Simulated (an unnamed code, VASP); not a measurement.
# Two plane-wave programs on AlAu2

The input INCAR:

```
ALGO     = Fast           # electronic algorithm
EDIFF    = 1E-7           # SCF threshold, eV
ENCUT    = 520            # plane-wave cutoff, eV
GGA      = CA             # functional
ISIF     = 2              # what is computed and relaxed
ISMEAR   = 0              # smearing method
LASPH    = T              # aspherical terms in the spheres
LCHARG   = F              # write CHGCAR
LREAL    = F              # projectors in reciprocal space
LWAVE    = F              # write WAVECAR
NBANDS   = 20             # bands
NELM     = 60             # most SCF steps
PREC     = Accurate       # precision mode
SIGMA    = 0.15           # smearing width, eV
```

KPOINTS

```
k-points
0
Gamma
  16 16 16
```

The input POSCAR:

```
AlAu2
1.0
   -1.6379005816      1.6379005816      4.4052974043
    1.6379005816     -1.6379005816      4.4052974043
    1.6379005816      1.6379005816     -4.4052974043
Al Au
1 2
Direct
    0.0000000000      0.0000000000      0.0000000000
    0.6743689208      0.6743689208      0.0000000000
    0.3256310792      0.3256310792      0.0000000000
```

Input for the unnamed code:

```yaml
crystal:
  lattice:
    - [-1.6379005816, 1.6379005816, 4.4052974043]
    - [1.6379005816, -1.6379005816, 4.4052974043]
    - [1.6379005816, 1.6379005816, -4.4052974043]
  atoms:
    - { symbol: Al, position: [0.0, 0.0, 0.0] }
    - { symbol: Au, position: [0.6743689208, 0.6743689208, 0.0] }
    - { symbol: Au, position: [0.3256310792, 0.3256310792, 0.0] }
basis:
  ecutwfc: 420
kpoints:
  mp_grid: { grid: [16, 16, 16] }
hamiltonian:
  xc: lda
scf:
  occupations: { method: gaussian, width: 0.15 }
output:
  forces: true
  stress: true
  eigenvalues: true
```

Alike in both runs: task single point; functional LDA; k mesh 16 × 16 × 16; occupations gaussian, width 0.15 eV; no spin polarisation.

|  | VASP | unnamed code |
| --- | --- | --- |
| version | VASP 6.6.1 | unnamed code |
| potentials or method | VASP PAW LDA potentials, release 64 (Al, Au) | scalar-relativistic, plane waves, PAW |
| plane-wave cutoff (eV) | 520 | 420 |
| valence electrons in the cell | 25 | 41 |

|  | VASP | unnamed code | unnamed code less VASP |
| --- | --- | --- | --- |
| gap on the k mesh at the Fermi level (eV) | none | none | - |
| pressure (GPa) | 4.8 | 4.4 | -0.38 |
| traceless stress, the component that is largest in VASP (GPa) | -8.31 | -8.40 | -0.087 |
| rms of the force components (eV/Å) | 1.046 | 1.041 | -0.0053 |

LDA's correlation is that of Perdew and Zunger in VASP and of Perdew and Wang (1992) in the unnamed code. Atom by atom the forces differ by 0.005 eV/Å (rms over components). A gap of «none» marks a metal or a gap that the smearing closes. VASP's potentials hold 25 valence electrons a cell and the unnamed code's 41, so a difference there can come from the potentials and not from the codes.

Spin-orbit coupling is off throughout.

How long it took:

- unnamed code: 9.1 s of wall time on 2 threads of an Arm Neoverse V1, started by `dft run input.yaml --threads 2 --pin off --max-ram 4096MiB --backend cpu --events-out ev --progress --plain --runs-dir out`.

Each run was timed once on a shared host, so it is rough. A run may also have computed things that aren't shown. The unnamed code was a development build.
